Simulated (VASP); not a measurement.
Zn36H5C5NO36, 83 atoms in the cell. The cell holds a slab with vacuum, 83 atoms: a = 9.750 Å, b = 10.414 Å, c = 22.067 Å, α = 90.00°, β = 90.00°, γ = 90.00°. 

| Item | Value |
| --- | --- |
| Program | VASP 6.6.1 |
| Task | single point |
| Functional | PBE |
| Dispersion | D3(BJ) |
| Potentials or basis | VASP PAW PBE potentials, release 64 (Zn, O, N, C, H) |
| Cutoff | 520 eV |
| k mesh | 1 × 1 × 1 |
| Occupations | gaussian, width 0.03 eV |
| Spin | no spin polarisation |
| Dipole correction | no |
| Further INCAR settings | LREAL = Auto; ALGO = Normal; EDIFF = 1e-06; NBANDS = 386; NELMDL = -8 |

Potentials or basis: VASP PAW PBE potentials, release 64 (Zn, O, N, C, H).

The run is started by

```console
$ cat potpaw_PBE.64/Zn/POTCAR potpaw_PBE.64/O/POTCAR potpaw_PBE.64/N/POTCAR potpaw_PBE.64/C/POTCAR potpaw_PBE.64/H/POTCAR > POTCAR
$ mpirun -np 4 vasp_gam > vasp.out
```

Hardware: 4 MPI ranks on AMD EPYC 7R13 Processor (Zen 3) (shared host).

How long does it take, and how much memory?

Run time: 23 min on 4 MPI ranks on AMD EPYC 7R13 Processor (Zen 3), on a shared host, peak memory 0.64 GiB a rank. Counts: scf iterations 38, k points 1.
